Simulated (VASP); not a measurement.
Write the native input for VASP 6.6.1 that does the following.

* Task: relaxation of cell and atoms
* Functional: r2SCAN
* Potentials or basis: VASP PAW PBE potentials, release 64 (Bi_d, C)
* Cutoff: 660 eV
* k mesh: 6 × 6 × 6
* Occupations: methfessel-paxton, width 0.15 eV
* Spin: no spin polarisation
* Dipole correction: no
* Further INCAR settings: ALGO = Normal; EDIFF = 1e-07; IBRION = 2; EDIFFG = -0.01; NSW = 60; ISIF = 3

The system is BiC.

```xyz
2
Lattice="0.0000 2.7839 2.7839 2.7839 0.0000 2.7839 2.7839 2.7839 0.0000" Properties=species:S:1:pos:R:3 pbc="T T T"
Bi    0.0000    0.0000    0.0000
C     2.7839    2.7839    2.7839
```

These files were run (other wordings do the same):

POSCAR

```
BiC
1.0
    0.0000000000      2.7839160000      2.7839160000
    2.7839160000      0.0000000000      2.7839160000
    2.7839160000      2.7839160000      0.0000000000
Bi C
1 1
Direct
    0.0000000000      0.0000000000      0.0000000000
    0.5000000000      0.5000000000      0.5000000000
```

INCAR.step1

```
PREC = Accurate
ENCUT = 660
ISMEAR = 1
SIGMA = 0.15
LREAL = F
LASPH = T
NELM = 120
GGA = PE
ALGO = Normal
EDIFF = 1E-5
LWAVE = T
LCHARG = F
GGA_COMPAT = F
IBRION = 2
ISIF = 3
EDIFFG = -0.005
NELMIN = 4
NSW = 100
```

INCAR.step2

```
PREC = Accurate
ENCUT = 660
EDIFF = 1E-7
ISMEAR = 1
SIGMA = 0.15
LREAL = F
LASPH = T
NELM = 120
ALGO = Normal
ISIF = 3
LWAVE = F
LCHARG = F
METAGGA = R2SCAN
LMIXTAU = T
IBRION = 2
NSW = 60
EDIFFG = -0.01
ISTART = 1
GGA_COMPAT = F
NELMIN = 4
```

KPOINTS

```
regular mesh
0
Gamma
  6 6 6
```

Potentials or basis: VASP PAW PBE potentials, release 64 (Bi_d, C).

Launch:

```bash
$ cat potpaw_PBE.64/Bi_d/POTCAR potpaw_PBE.64/C/POTCAR > POTCAR
$ cp INCAR.step1 INCAR
$ mpirun -np 1 vasp_std > vasp.out
$ cp INCAR.step2 INCAR
$ mpirun -np 1 vasp_std > vasp.out
```

Results of the run:

* Relaxed volume: 16.68 Å³/atom
* Relaxed cell: a = 3.613 Å, b = 3.613 Å, c = 3.613 Å, α = 60.00°, β = 60.00°, γ = 60.00°
* Space group after relaxing (to 0.1 Å): Fm-3m (No. 225)
* Energy gained by relaxing: 308.1 meV/atom
* Ionic steps: 6
* Pressure after relaxing: 0.0 GPa
* Band gap on the k mesh: zero (an odd number of electrons rules out a gap without spin polarisation)

Caveat: the volume moved by over 15 % at a fixed basis, so the end points are rough; the PAW data sets were made with another functional, which shifts forces and pressure a little; spin-orbit coupling is left out, which moves the levels of the heavy elements; an odd number of electrons without spin polarisation forces a metal; a magnetic or distorted state may lie lower.

Wall time 10 min on 1 thread of Intel(R) Xeon(R) Processor (Emerald Rapids), on a shared host, peak memory 0.24 GiB.
